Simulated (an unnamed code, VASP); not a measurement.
# CdRuC6N6: VASP beside the unnamed code

```
Cd Ru C N
1.0
     0.00000    5.59311    5.59311
     5.59311    0.00000    5.59311
     5.59311    5.59311    0.00000
Cd Ru C N
1 1 6 6
Direct
  0.00000 0.00000 0.00000
  0.50000 0.50000 0.50000
  0.78276 0.21724 0.21724
  0.21724 0.78276 0.21724
  0.21724 0.21724 0.78276
  0.21724 0.78276 0.78276
  0.78276 0.21724 0.78276
  0.78276 0.78276 0.21724
  0.67781 0.32219 0.32219
  0.32219 0.67781 0.32219
  0.32219 0.32219 0.67781
  0.32219 0.67781 0.67781
  0.67781 0.32219 0.67781
  0.67781 0.67781 0.32219
```

Alike in both runs: functional PBE; k mesh 6 × 6 × 6; occupations gaussian, width 0.1 eV; collinear spin.

The unnamed code relaxed the structure, and its values are those at the end. VASP's run is a single point on that final structure, the one shown.

```csv
,VASP,unnamed code
version,VASP 6.6.1,unnamed code
potentials or method,"VASP PAW PBE potentials, release 64 (Cd, Ru_pv, C, N)","scalar-relativistic, plane waves, PAW"
plane-wave cutoff (eV),520,420
valence electrons in the cell,80,90
```

The unnamed code gave:

- gap on the k mesh at the Fermi level (eV): none
- pressure (GPa): 0.0
- rms of the force components (eV/Å): 0.003
- net moment per atom (μB): 0.14
- size of the moment on the site where the two differ most (μB): 0.99

Q: What did VASP give for the same quantities?

A: gap on the k mesh at the Fermi level (eV): none; pressure (GPa): 0.3; rms of the force components (eV/Å): 0.187; net moment per atom (μB): 0.14; size of the moment on the site where the two differ most (μB): 1.32.

Site moments also hang on the region over which each program counts them. A gap of «none» marks a metal or a gap that the smearing closes. One of these differences is far larger than is usual between the two programs; its cause wasn't traced. VASP's potentials hold 80 valence electrons a cell and the unnamed code's 90, so a difference there can come from the potentials and not from the codes.

Noted on VASP's run: the standard files for N, O and F lose accuracy on very short bonds.

Run times:

- unnamed code: 55 s of wall time on 1 thread of an Intel Xeon 6975P-C (Granite Rapids), started by `dft run input.yaml --threads 1 --pin off --max-ram 2560MiB --backend cpu --events-out ev --progress --plain --runs-dir out`.

Each time is that of a single run on a host shared with other jobs, which can slow it. The unnamed code's time covers its whole relaxation, of 2 steps. The unnamed code was a development build. These times show the scale of the cost.
